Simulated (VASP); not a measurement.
Y: single point with PBE

Crystal: Y.

```
Y
1.0
     0.00000    2.55285    2.55285
     2.55285    0.00000    2.55285
     2.55285    2.55285    0.00000
Y
1
Direct
  0.00000 0.00000 0.00000
```

This cell differs from its parent crystal: volume scaled by 1.025.

```
Program                : VASP 6.6.1
Task                   : single point
Functional             : PBE
Potentials or basis    : VASP PAW PBE potentials, release 64 (Y_sv)
Cutoff                 : 520 eV
k mesh                 : 12 × 12 × 12
Occupations            : fermi-dirac, width 0.03 eV
Spin                   : no spin polarisation
Dipole correction      : no
Further INCAR settings : ALGO = Normal; EDIFF = 1e-07; NBANDS = 12
```

```yaml
Pressure: -1.1 GPa
```

Levels at points of the mesh, in eV from the Fermi level:
```
           k point  band 2  band 3  band 4  band 5  band 6  band 7  band 8  band 9
(0.00, 0.00, 0.00)  -22.45  -22.45  -22.45   -4.72    1.77    1.77    1.77    3.72
(0.50, 0.00, 0.00)  -22.97  -22.51  -22.51   -1.95    0.56    1.61    1.61    5.12
(0.50, 0.50, 0.00)  -22.94  -22.63  -22.63   -1.69   -0.83    1.99    5.14    5.52
```

Wall time 27 s on 1 thread of Intel(R) Xeon(R) 6975P-C (Granite Rapids) (shared host), peak memory 0.17 GiB.
